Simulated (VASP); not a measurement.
Write the native input for VASP 6.6.1 that does the following.

| Item | Value |
| --- | --- |
| Task | single point |
| Functional | PBE |
| Potentials or basis | VASP PAW PBE potentials, release 64 (W_sv, C) |
| Cutoff | 520 eV |
| k mesh | 5 × 5 × 1 |
| Occupations | gaussian, width 0.1 eV |
| Spin | no spin polarisation |
| Dipole correction | yes |
| Further INCAR settings | ALGO = Normal; EDIFF = 1e-07; NBANDS = 98; ISYM = 0 |

The structure of W12C lies in POSCAR:

```
W12C
1.0
    5.5143287196      0.0000000000      0.0000000000
   -1.8381095732      5.1989589751      0.0000000000
    0.0000000000      0.0000000000     19.8562160745
W C
12 1
Direct
    0.2500000000      0.2500000000      0.2014482510
    0.2500000000      0.7500000000      0.2014482510
    0.7500000000      0.2500000000      0.2014482510
    0.7500000000      0.7500000000      0.2014482510
    0.0000000000      0.0000000000      0.3111437104
    0.0000000000      0.5000000000      0.3111437104
    0.5000000000      0.0000000000      0.3111437104
    0.5000000000      0.5000000000      0.3111437104
    0.2500000000      0.2500000000      0.4208362783
    0.2500000000      0.7500000000      0.4208362783
    0.7500000000      0.2500000000      0.4208362783
    0.7500000000      0.7500000000      0.4208362783
    0.4166666667      0.4166666667      0.4956250708
```

One way to write it, as run:

INCAR

```
  PREC = Accurate
  ENCUT = 520
  EDIFF = 1E-7
  ISMEAR = 0
  SIGMA = 0.1
  LREAL = False
  LASPH = True
  NELM = 80
  ALGO = Normal
  ISIF = 2
  LWAVE = False
  LCHARG = False
  LDIPOL = True
  IDIPOL = 3
  DIPOL = 0.5 0.5 0.325
  GGA = PE
  NBANDS = 98
  ISYM = 0
```

KPOINTS

```
Automatic mesh
0
Gamma
  5 5 1
```

Potentials or basis: VASP PAW PBE potentials, release 64 (W_sv, C).

Command:

```bash
$ cat potpaw_PBE.64/W_sv/POTCAR potpaw_PBE.64/C/POTCAR > POTCAR
$ mpirun -np 1 vasp_std > vasp.out
```

It gave:

```yaml
Largest_force: 3.475 eV/Å
Band_gap_on_the_k_mesh: zero (bands 86 and 87 overlap by 1.32 eV)
```

Caveat: spin-orbit coupling is left out, which moves the levels of the heavy elements.

Wall time 31 min on 1 thread of Intel(R) Xeon(R) Platinum 8488C (Sapphire Rapids) (shared host), peak memory 0.85 GiB.
